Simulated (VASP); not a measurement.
The system is MgSe.

```
CELL_PARAMETERS angstrom
0.00000 2.97354 2.97354
2.97354 0.00000 2.97354
2.97354 2.97354 0.00000
ATOMIC_POSITIONS crystal
Mg 0.00000 0.00000 0.00000
Se 0.25000 0.25000 0.25000
```

Program: VASP 6.6.1. Alike in all runs: task single point; potentials or basis VASP PAW PBE potentials, release 64 (Mg, Se); no spin polarisation; cell as given; smearing gaussian 0.01 eV.

Problem. Order these runs on this cell by their band gap on the k mesh, lowest first.
A. level PBE; k mesh 6 × 6 × 6; cutoff (eV) 600
B. level r2SCAN; k mesh 4 × 4 × 4; cutoff (eV) 660
C. level PBEsol; k mesh 2 × 2 × 2; cutoff (eV) 600

Solution. C (2.39 eV), A (2.64 eV), B (3.31 eV).

Caveats: some runs use coarse meshes.

Cost: 3 timed runs behind this (inputs of 2 atoms) took 3.9 to 19 s of wall time each, on one MPI rank of Intel Xeon 6975P-C (Granite Rapids). The hosts were shared, so the times are rough.
